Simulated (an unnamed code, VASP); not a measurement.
**Ge: VASP beside the unnamed code**

POSCAR

```
Ge
1.0
   -2.4972550274      2.4972550274      1.4393350225
    2.4972550274     -2.4972550274      1.4393350225
    2.4972550274      2.4972550274     -1.4393350225
Ge
2
Direct
    0.2500000000      0.7500000000      0.5000000000
    0.5000000000      0.5000000000      0.0000000000
```

Contents of INCAR.step1:

```
SYSTEM = Ge
  ALGO = Normal
  EDIFF = 1E-4
  ENCUT = 520
  GGA = PE
  ISMEAR = 0
  LASPH = .TRUE.
  LCHARG = .FALSE.
  LREAL = .FALSE.
  LWAVE = .TRUE.
  NBANDS = 21
  NELM = 60
  PREC = Accurate
  SIGMA = 0.15
```

The input INCAR.step2:

```
SYSTEM = Ge
  ALGO = Normal
  EDIFF = 1E-7
  ENCUT = 520
  ISIF = 2
  ISMEAR = 0
  ISTART = 1
  LASPH = .TRUE.
  LCHARG = .FALSE.
  LMIXTAU = .TRUE.
  LREAL = .FALSE.
  LWAVE = .FALSE.
  METAGGA = R2SCAN
  NBANDS = 21
  NELM = 60
  PREC = Accurate
  SIGMA = 0.15
```

KPOINTS

```
k-points
0
G
  20 20 20
  0 0 0
```

Input for the unnamed code:

```yaml
crystal:
  lattice:
    - [-2.4972550274, 2.4972550274, 1.4393350225]
    - [2.4972550274, -2.4972550274, 1.4393350225]
    - [2.4972550274, 2.4972550274, -1.4393350225]
  atoms:
    - { symbol: Ge, position: [0.25, 0.75, 0.5] }
    - { symbol: Ge, position: [0.5, 0.5, 0.0] }
basis:
  ecutwfc: 500
kpoints:
  mp_grid: { grid: [20, 20, 20] }
hamiltonian:
  xc: r2scan
scf:
  occupations: { method: gaussian, width: 0.15 }
output:
  forces: true
  stress: true
  eigenvalues: true
```

Change from the starting cell: strain -0.030 along x and y, +0.030 along z, atoms carried along.

Alike in both runs: task single point; functional r2SCAN; k mesh 20 × 20 × 20; occupations gaussian, width 0.15 eV; no spin polarisation.

|  | VASP | unnamed code |
| --- | --- | --- |
| version | VASP 6.6.1 | unnamed code |
| potentials or method | VASP PAW PBE potentials, release 64 (Ge_d) | scalar-relativistic, plane waves, PAW |
| plane-wave cutoff (eV) | 520 | 500 |
| valence electrons in the cell | 28 | 28 |

```tsv
	VASP	unnamed code	unnamed code less VASP
gap on the k mesh at the Fermi level (eV)	none	none	-
pressure (GPa)	3.5	3.6	+0.10
traceless stress, the component that is largest in VASP (GPa)	-1.95	-1.91	+0.041
```

VASP's potentials were made for PBE, not for r2SCAN. A gap of «none» marks a metal or a gap that the smearing closes.

Cost of the runs:

|  | VASP | unnamed code |
| --- | --- | --- |
| wall time | not given | 50 s |
| run on | 1 core | 1 thread |
| processor | Intel Xeon 6975P-C (Granite Rapids) | Arm Neoverse V1 |
| launch command | `mpirun -np 1 vasp_std > vasp.out` | `dft run input.yaml --threads 1 --pin off --max-ram 2560MiB --backend cpu --events-out ev --progress --plain --runs-dir out` |

Each run was timed once on a host shared with other jobs, which can slow it. A time includes anything else that the run computed. The unnamed code was a development build. These times show the scale of the cost.
